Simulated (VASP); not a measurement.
# H4CO2 in VASP: a series of runs

The runs below take H4CO2 through single point, with r2SCAN+D3(BJ).

Everything below comes from runs of VASP 6.6.1. Logs are shortened: lines on timing, memory, paths and dates and some standing lists are left out, and cuts for length are marked.

## (1) The cell of the first run

The cell holds a disordered packing, 35 atoms: a = 7.426 Å, b = 7.426 Å, c = 7.426 Å, α = 90.00°, β = 90.00°, γ = 90.00°.

## (2) Single point, r2SCAN+D3(BJ)

Input file POSCAR:

```
H4CO2
1.0
    7.4259380000      0.0000000000      0.0000000000
    0.0000000000      7.4259380000      0.0000000000
    0.0000000000      0.0000000000      7.4259380000
O H C
10 20 5
Direct
    0.7410915631      0.5511761612      0.0879350191
    0.1309868194      0.2536379916      0.9902722053
    0.4989672685      0.6010015166      0.3977679318
    0.6161780505      0.4858510804      0.7336177598
    0.1288456758      0.3112872744      0.6205815346
    1.0949323843      0.6771535125      0.4941597950
    0.2344215640      0.6161241853      1.1100954519
    0.7855977252      0.1101409681      0.3349610514
    0.4826326317      0.8980414326      0.8493472474
    0.3598737291      0.1290072715      0.3801405290
    0.6774632376      0.5392450085     -0.0254917291
    0.8425332934      0.4596321704      0.0518722349
    0.1802869887      0.3597525323      1.0405688817
    0.1467154722      0.2752379565      0.8664898630
    0.5831451865      0.5947935466      0.3042847920
    0.3785784368      0.6013651070      0.3302343758
    0.6168244335      0.3460034274      0.7030492310
    0.5526439892      0.5222774551      0.6273820223
    0.1398341866      0.4333324625      0.5628918529
    0.2326305445      0.2783082757      0.5544350087
    0.8737347390      0.6636333349      0.6331590703
    0.9306568409      0.8693851201      0.5786743708
    0.2007827159      0.8921701205      1.0383065412
    0.1474695857      0.7132970946      0.8751217691
    1.0484601407      0.0921095759      0.3216967338
    0.9593400861      0.3310827535      0.2993965207
    0.6252812776      1.0337683940      0.6674443013
    0.4658670730      0.8524579656      0.5626225266
    0.4676984914      0.2856474159      0.1822665366
    0.5107233591      0.0333829881      0.1757488414
    0.9679315933      0.7346950648      0.5559432357
    0.2033682479      0.7396372014      1.0049504857
    0.9311954934      0.1826166607      0.3199461132
    0.5095921889      0.9234254312      0.6922088496
    0.4432436683      0.1564381496      0.2474165553
```

Input file INCAR.step1:

```
  PREC = Accurate
  ENCUT = 580
  ISMEAR = -1
  SIGMA = 0.02
  LREAL = Auto
  LASPH = True
  NELM = 120
  NBANDS = 73
  GGA = PE
  ALGO = Normal
  EDIFF = 1E-5
  LWAVE = True
  LCHARG = False
  GGA_COMPAT = False
```

Input file INCAR.step2:

```
  PREC = Accurate
  ENCUT = 580
  EDIFF = 1E-6
  ISMEAR = -1
  SIGMA = 0.02
  LREAL = Auto
  LASPH = True
  NELM = 120
  ALGO = Normal
  ISIF = 2
  LWAVE = False
  LCHARG = False
  METAGGA = R2SCAN
  LMIXTAU = True
  IVDW = 12
  VDW_S6 = 1.0
  VDW_S8 = 0.78981345
  VDW_A1 = 0.49484001
  VDW_A2 = 5.73083694
  NBANDS = 73
  ISTART = 1
  GGA_COMPAT = False
```

Input file KPOINTS:

```
Automatic mesh
0
Gamma
  1 1 1
```

Potentials or basis: VASP PAW PBE potentials, release 64 (O, H, C).

Started as:

```
$ cat potpaw_PBE.64/O/POTCAR potpaw_PBE.64/H/POTCAR potpaw_PBE.64/C/POTCAR > POTCAR
$ cp INCAR.step1 INCAR
$ mpirun -np 1 vasp_gam > vasp.out
$ cp INCAR.step2 INCAR
$ mpirun -np 1 vasp_gam > vasp.out
```

OUTCAR:

```text
PREC = Accurate
   ENCUT = 580
   EDIFF = 1E-6
   ISMEAR = -1
   LREAL = Auto
   LASPH = True
   NELM = 120
   ISIF = 2
   METAGGA = R2SCAN
   IVDW = 12
   ISTART = 1
 IVDW          = 12

 ion  position               nearest neighbor table
   1  0.741  0.551  0.088-  11 0.97  12 1.05
   2  0.131  0.254  0.990-  14 0.94  13 0.95
   3  0.499  0.601  0.398-  15 0.94  16 1.03
   4  0.616  0.486  0.734-  18 0.96  17 1.06
   5  0.129  0.311  0.621-  20 0.95  19 1.01
   6  0.095  0.677  0.494-  31 1.13
   7  0.234  0.616  0.110-  32 1.23
   8  0.786  0.110  0.335-  33 1.21
   9  0.483  0.898  0.849-  34 1.20
  10  0.360  0.129  0.380-  35 1.18
  11  0.677  0.539  0.975-   1 0.97
[... 17 lines left out ...]
  29  0.468  0.286  0.182-  35 1.09
  30  0.511  0.033  0.176-  35 1.17
  31  0.968  0.735  0.556-  21 1.05  22 1.05   6 1.13
  32  0.203  0.740  0.005-  24 1.07  23 1.16   7 1.23
  33  0.931  0.183  0.320-  25 1.10  26 1.13   8 1.21
  34  0.510  0.923  0.692-  28 1.14   9 1.20  27 1.20
  35  0.443  0.156  0.247-  29 1.09  30 1.17  10 1.18

  LATTYP: Found a simple cubic cell.
 ALAT       =     7.4259380000

  Lattice vectors:

 A1 = (   7.4259380000,   0.0000000000,   0.0000000000)
 A2 = (   0.0000000000,   7.4259380000,   0.0000000000)
 A3 = (   0.0000000000,   0.0000000000,   7.4259380000)

Analysis of symmetry for initial positions (statically):
=====================================================================
 Subroutine PRICEL returns:
 Original cell was already a primitive cell.

 Routine SETGRP: Setting up the symmetry group for a
 simple cubic supercell.

 Subroutine GETGRP returns: Found  1 space group operations
 (whereof  1 operations were pure point group operations)
 out of a pool of 48 trial point group operations.

The static configuration has the point symmetry C_1 .

Analysis of symmetry for dynamics (positions and initial velocities):
=====================================================================
 Subroutine PRICEL returns:
 Original cell was already a primitive cell.

 Routine SETGRP: Setting up the symmetry group for a
 simple cubic supercell.

 Subroutine GETGRP returns: Found  1 space group operations
 (whereof  1 operations were pure point group operations)
 out of a pool of 48 trial point group operations.

The dynamic configuration has the point symmetry C_1 .

 Subroutine INISYM returns: Found  1 space group operations
 (whereof  1 operations are pure point group operations),
 and found     1 'primitive' translations

----------------------------------------------------------------------------------------

                                     Primitive cell

  volume of cell :     409.5000

  direct lattice vectors                    reciprocal lattice vectors
     7.425938000  0.000000000  0.000000000     0.134663123  0.000000000  0.000000000
     0.000000000  7.425938000  0.000000000     0.000000000  0.134663123  0.000000000
     0.000000000  0.000000000  7.425938000     0.000000000  0.000000000  0.134663123

  length of vectors
     7.425938000  7.425938000  7.425938000     0.134663123  0.134663123  0.134663123

  position of ions in fractional coordinates (direct lattice)
     0.741091563  0.551176161  0.087935019
     0.130986819  0.253637992  0.990272205
     0.498967269  0.601001517  0.397767932
     0.616178050  0.485851080  0.733617760
     0.128845676  0.311287274  0.620581535
     0.094932384  0.677153512  0.494159795
[... 27 lines left out ...]
     0.509592189  0.923425431  0.692208850
     0.443243668  0.156438150  0.247416555

  ion indices of the primitive-cell ions
   primitive index   ion index
                 1           1
                 2           2
                 3           3
                 4           4
                 5           5
                 6           6
[... 27 lines left out ...]
                34          34
                35          35

----------------------------------------------------------------------------------------

 KPOINTS: Automatic mesh

Automatic generation of k-mesh.
 Grid dimensions read from file:
 generate k-points for:    1    1    1

 Generating k-lattice:

  Cartesian coordinates                     Fractional coordinates (reciprocal lattice)
     0.134663123  0.000000000  0.000000000     1.000000000  0.000000000  0.000000000
     0.000000000  0.134663123  0.000000000     0.000000000  1.000000000  0.000000000
     0.000000000  0.000000000  0.134663123     0.000000000  0.000000000  1.000000000

  Length of vectors
     0.134663123  0.134663123  0.134663123

  Shift w.r.t. Gamma in fractional coordinates (k-lattice)
     0.000000000  0.000000000  0.000000000

 Subroutine IBZKPT returns following result:
 ===========================================

 Found      1 irreducible k-points:

 Following reciprocal coordinates:
            Coordinates               Weight
  0.000000  0.000000  0.000000      1.000000
   k-points           NKPTS =      1   k-points in BZ     NKDIM =      1   number of bands    NBANDS=     73
   number of dos      NEDOS =    301   number of ions     NIONS =     35
   total plane-waves  NPLWV = 216000
   dimension x,y,z NGX =    60 NGY =   60 NGZ =   60
   dimension x,y,z NGXF=   120 NGYF=  120 NGZF=  120
   ions per type =              10  20   5
   NGX,Y,Z   is equivalent  to a cutoff of  13.43, 13.43, 13.43 a.u.
   NGXF,Y,Z  is equivalent  to a cutoff of  26.86, 26.86, 26.86 a.u.
 SYSTEM =  unknown system
   PREC   = accura    normal or accurate (medium, high low for compatibility)
   ISTART =      1    job   : 0-new  1-cont  2-samecut
   ICHARG =      0    charge: 1-file 2-atom 10-const
   ISPIN  =      1    spin polarized calculation?
   LNONCOLLINEAR =      F non collinear calculations
   LSORBIT =      F    spin-orbit coupling
   LASPH  =      T    aspherical Exc in radial PAW
   ENCUT  =  580.0 eV  42.63 Ry    6.53 a.u.  14.58 14.58 14.58*2*pi/ulx,y,z
   NELM   =    120;   NELMIN=  2; NELMDL=  0     # of ELM steps
   EDIFF  = 0.1E-05   stopping-criterion for ELM
   LREAL  =      T    real-space projection
   EDIFFG = 0.1E-04   stopping-criterion for IOM
   NSW    =      0    number of steps for IOM
   IBRION =     -1    ionic relax: 0-MD 1-quasi-New 2-CG
   NFREE  =      0    steps in history (QN), initial steepest desc. (CG)
   ISIF   =      2    stress and relaxation
   ISYM   =      2    0-nonsym 1-usesym 2-fastsym
   POTIM  = 0.5000    time-step for ionic-motion
   TEBEG  =    0.0;   TEEND  =   0.0 temperature during run
   PSTRESS=    0.0 pullay stress
   NELECT =     100.0000    total number of electrons
   NUPDOWN=      -1.0000    fix difference up-down
   EMIN   =  10.00;   EMAX   =-10.00  energy-range for DOS
   EFERMI =   0.00;   METHOD = LEGACY
   ISMEAR =    -1;   SIGMA  =   0.02  broadening in eV -4-tet -1-fermi 0-gaus
   EFERMI_NEDOS =   21; number of points for ismear=-14 and -15
   IALGO  =     38    algorithm
   IMIX   =      4    mixing-type and parameters
     AMIX     =   0.40;   BMIX     =  1.00
     AMIX_MAG =   1.60;   BMIX_MAG =  1.00
  volume/ion in A,a.u.               =      11.70        78.96
  Fermi-wavevector in a.u.,A,eV,Ry     =   1.023270  1.933700 14.246404  1.047081
  Thomas-Fermi vector in A             =   2.156994
   LORBIT       =      0    0 simple, 1 ext, 2 COOP (PROOUT), +10 PAW based schemes
   METAGGA = R2SCAN    functional components
   LHFCALC =     F    Hartree Fock is set to
   AEXX    =    0.0000 exact exchange contribution
   IVDW    =    12    specifies the selected vdW correction
   LEPSILON=     F    determine dielectric tensor
   LRPA    =     F    only Hartree local field effects (RPA)
 non-spin polarized calculation
  energy-cutoff  :      580.00
  volume of cell :      409.50
 maximum number of plane-waves:      6519
 NGX is ok and might be reduce to    60

 number of electron     100.0000000 magnetization

 Free energy of the ion-electron system (eV)
  ---------------------------------------------------
  ext. energy  EPLUGINS =         0.00000000
  ---------------------------------------------------
  free energy    TOTEN  =      -197.28489162 eV

  energy without entropy =     -197.28489162  energy(sigma->0) =     -197.28489162

 E-fermi :  -2.5731     XC(G=0):  -6.9882

 val. band max:       -3.1542157096   @ k =   0.0000   0.0000   0.0000
 cond. band min:       0.6614302818   @ k =   0.0000   0.0000   0.0000
 fundamental gap:      3.8156459915
 Fermi energy:        -2.5730730255

 k-point     1 :       0.0000    0.0000    0.0000
  band No.  band energies     occupation
      1     -26.6256      2.00000
      2     -25.3050      2.00000
      3     -25.2772      2.00000
      4     -25.0821      2.00000
      5     -24.6931      2.00000
      6     -23.7971      2.00000
[... 54 lines left out ...]
     61       5.0960      0.00000
     62       5.3068      0.00000
 [bands above 62 left out]

------------------------ aborting loop because EDIFF is reached ----------------------------------------

 Edisp (eV)   -0.68445

 E8    (eV) :    -0.1094

  FORCE on cell =-STRESS in cart. coord.  units (eV):
  Direction    XX          YY          ZZ          XY          YZ          ZX
  --------------------------------------------------------------------------------------
  -------------------------------------------------------------------------------------
  Total       6.20012    -5.97900     5.54078    -2.34356    -1.24626    -6.51426
  in kB      24.25810   -23.39295    21.67840    -9.16921    -4.87602   -25.48717
  external pressure =        7.51 kB  Pullay stress =        0.00 kB

 VOLUME and BASIS-vectors are now :
 -----------------------------------------------------------------------------
  energy-cutoff  :      580.00
  volume of cell :      409.50
      direct lattice vectors                 reciprocal lattice vectors
     7.425938000  0.000000000  0.000000000     0.134663123  0.000000000  0.000000000
     0.000000000  7.425938000  0.000000000     0.000000000  0.134663123  0.000000000
     0.000000000  0.000000000  7.425938000     0.000000000  0.000000000  0.134663123

 POSITION                                       TOTAL-FORCE (eV/Angst)
 -----------------------------------------------------------------------------------
      5.50330      4.09300      0.65300         2.473675     -2.326350     -1.025134
      0.97270      1.88350      7.35370        -0.605161     -1.121010      1.387438
      3.70530      4.46300      2.95380        -3.364785      0.053851      0.424877
      4.57570      3.60790      5.44780         0.185143     -4.177609     -0.209910
      0.95680      2.31160      4.60840        -0.220043      2.185312     -0.549107
      0.70496      5.02850      3.66960         7.382972     -3.147997     -4.078702
[... 27 lines left out ...]
      3.78420      6.85730      5.14030         2.972088      1.741543     -1.644391
      3.29150      1.16170      1.83730         2.799150     -2.132854     -3.316874
 -----------------------------------------------------------------------------------
    total drift:                               -0.004819      0.002887     -0.006152

  FREE ENERGIE OF THE ION-ELECTRON SYSTEM (eV)
  ---------------------------------------------------
  free  energy   TOTEN  =      -197.9693392518 eV

  energy  without entropy=     -197.9693392518  energy(sigma->0) =     -197.96933925
```

It took 4.6 min on 1 thread of Intel Xeon 8481C, shared host; peak memory 0.54 GiB.

What came out:

```
Free energy                : -197.9693 eV
Pressure                   : 0.8 GPa
Largest force              : 9.003 eV/Å
Band gap on the k mesh     : 3.82 eV
Dispersion energy per atom : -0.020 eV
```

Forces in eV/Å, atoms in the order of the input:
```
O    2.474 -2.326 -1.025
O   -0.605 -1.121  1.387
O   -3.365  0.054  0.425
O    0.185 -4.178 -0.210
O   -0.220  2.185 -0.549
O    7.383 -3.148 -4.079
O    0.210  0.610 -0.394
O   -0.587  0.688  0.119
O   -1.285 -1.001  0.628
O   -1.859  0.218  2.807
H   -0.688  0.461 -0.288
H   -1.778  1.881  1.285
H    0.518  1.220  0.820
H   -0.033  0.025 -2.150
H    1.595 -0.237 -1.545
H    1.758  0.220  1.024
H    0.267  3.190  1.083
H   -0.425  0.898 -0.930
H   -1.326 -0.144  1.084
H    1.453 -2.084 -0.583
H   -1.542 -2.302  0.694
H    0.270  2.735 -0.865
H    0.441 -1.523  0.160
H   -0.096 -0.459 -1.216
H    0.516  0.365  0.025
H   -0.528 -0.747  0.157
H   -1.432 -1.044 -0.376
H   -0.317  0.271  1.394
H   -0.112  0.584  0.096
H   -0.766  1.408  0.399
C   -5.988  2.673  4.230
C   -0.534  1.305  1.562
C    0.643 -0.286 -0.209
C    2.972  1.742 -1.644
C    2.799 -2.133 -3.317
```

Stress tensor (GPa, compression positive):
```
 2.43 -0.92 -2.55
-0.92 -2.34 -0.49
-2.55 -0.49  2.17
```

Caveat: the k points lie up to 0.85 Å⁻¹ apart; the PAW data sets were made with another functional, which shifts forces and pressure a little.

## (3) Single point, r2SCAN+D3(BJ)

Input file POSCAR:

```
H4CO2
1.0
    7.4259380000      0.0000000000      0.0000000000
    0.0000000000      7.4259380000      0.0000000000
    0.0000000000      0.0000000000      7.4259380000
O H C
10 20 5
Direct
    0.7530092495      0.5475537232      0.0834372708
    0.1258426882      0.2496250305      0.9869056273
    0.5012430753      0.6059301869      0.3969060878
    0.6230054708      0.4844505839      0.7350047900
    0.1240786012      0.3150443755      0.6270318982
    1.0951613116      0.6761704717      0.4897428446
    0.2367647023      0.6212009850      1.1158859662
    0.7810191790      0.1114337340      0.3324293847
    0.4789293959      0.8946209893      0.8481622120
    0.3570727361      0.1338551440      0.3820527454
    0.6735041418      0.5288086165     -0.0258822522
    0.8549626997      0.4894465857      0.0446946904
    0.1844615455      0.3575036581      1.0582770823
    0.1527753127      0.2825232314      0.8495492421
    0.6063880415      0.6017960290      0.3019416537
    0.3937684371      0.5810983070      0.3378832411
    0.6116399033      0.3679535164      0.7033589561
    0.5587576950      0.5299936520      0.6268837688
    0.1335050198      0.4338037834      0.5668778813
    0.2457736652      0.2746993040      0.5615317553
    0.8793771238      0.6438917212      0.6452922176
    0.9276403870      0.8778688968      0.5861885731
    0.2063308366      0.8898269821      1.0207599363
    0.1292631315      0.7003829011      0.8750544376
    1.0452012931      0.0887160652      0.3118124606
    0.9597575417      0.3280124343      0.3010394108
    0.6110339192      1.0341454507      0.6775979008
    0.4680755482      0.8557033468      0.5555257800
    0.4562925249      0.2824155009      0.1674266604
    0.5160156198      0.0364802399      0.2141143651
    0.9657231181      0.7313284867      0.5542734130
    0.2061423082      0.7416032830      1.0041021080
    0.9276403870      0.1860101714      0.3192054660
    0.5040710009      0.9217556085      0.6907140889
    0.4439573829      0.1531793021      0.2463392503
```

Input file INCAR.step1:

```
SYSTEM = H4CO2
ALGO = Normal
EDIFF = 1E-5
ENCUT = 580
GGA = PE
GGA_COMPAT = .FALSE.
ISMEAR = -1
LASPH = .TRUE.
LCHARG = .FALSE.
LREAL = Auto
LWAVE = .TRUE.
NBANDS = 73
NELM = 120
PREC = Accurate
SIGMA = 0.02
```

Input file INCAR.step2:

```
SYSTEM = H4CO2
ALGO = Normal
EDIFF = 1E-6
ENCUT = 580
GGA_COMPAT = .FALSE.
ISIF = 2
ISMEAR = -1
ISTART = 1
IVDW = 12
LASPH = .TRUE.
LCHARG = .FALSE.
LMIXTAU = .TRUE.
LREAL = Auto
LWAVE = .FALSE.
METAGGA = R2SCAN
NBANDS = 73
NELM = 120
PREC = Accurate
SIGMA = 0.02
VDW_A1 = 0.49484001
VDW_A2 = 5.73083694
VDW_S6 = 1.0
VDW_S8 = 0.78981345
```

Input file KPOINTS:

```
k-points
0
G
  1 1 1
  0 0 0
```

Potentials or basis: VASP PAW PBE potentials, release 64 (O, H, C).

Started as:

```
$ cat potpaw_PBE.64/O/POTCAR potpaw_PBE.64/H/POTCAR potpaw_PBE.64/C/POTCAR > POTCAR
$ cp INCAR.step1 INCAR
$ mpirun -np 1 vasp_gam > vasp.out
$ cp INCAR.step2 INCAR
$ mpirun -np 1 vasp_gam > vasp.out
```

Wall time 4.9 min (1 thread of Intel Xeon 8481C, shared host); peak memory 0.54 GiB.

The run converged. Its results:

| Item | Value |
| --- | --- |
| Free energy | -197.5403 eV |
| Pressure | -1.2 GPa |
| Largest force | 8.232 eV/Å |
| Band gap on the k mesh | 3.73 eV |
| Dispersion energy per atom | -0.020 eV |

Forces in eV/Å, atoms in the order of the input:
```
O   -3.447  1.047 -0.505
O    1.783  2.744 -0.596
O    4.281  0.264 -0.242
O   -0.560  3.713 -0.089
O    3.440  0.044 -2.191
O    5.151 -1.795 -3.370
O    0.222  1.510 -1.060
O    0.182  1.343  0.229
O   -1.646 -1.540  0.785
O   -1.472  0.976  1.720
H    0.671  0.502  1.176
H    2.732 -1.469 -0.558
H   -1.249 -2.045 -1.754
H   -0.776 -0.458  2.394
H   -2.303 -0.163  1.578
H   -1.812 -0.117 -1.412
H    0.145 -4.643 -0.399
H    0.352  0.812  0.356
H   -0.940  0.137  0.699
H   -2.529 -0.327  1.240
H   -0.101 -0.115 -0.982
H    0.566 -0.430 -1.308
H    0.581 -0.320  0.615
H    1.072  0.274  0.765
H   -0.143  1.006  0.211
H   -0.506  0.451  0.107
H   -0.780 -0.481 -0.962
H   -0.518  0.024  1.636
H   -0.085 -0.672  0.429
H    1.063 -1.131 -1.697
C   -5.486  2.323  5.680
C   -1.933 -1.603 -0.252
C    0.606 -2.766 -0.431
C    2.914  1.981 -1.429
C    0.522  0.925 -0.384
```

Stress tensor (GPa, compression positive):
```
 0.59 -1.81 -1.31
-1.81 -0.95  0.74
-1.31  0.74 -3.35
```

Levels at points of the mesh, in eV from the valence-band top:
| k point | band 48 | band 49 | band 50 | band 51 | band 52 | band 53 |
| --- | --- | --- | --- | --- | --- | --- |
| (0.00, 0.00, 0.00) | -0.22 | -0.02 | 0.00 | 3.73 | 3.90 | 4.04 |

Caveat: the k points lie up to 0.85 Å⁻¹ apart; the PAW data sets were made with another functional, which shifts forces and pressure a little.
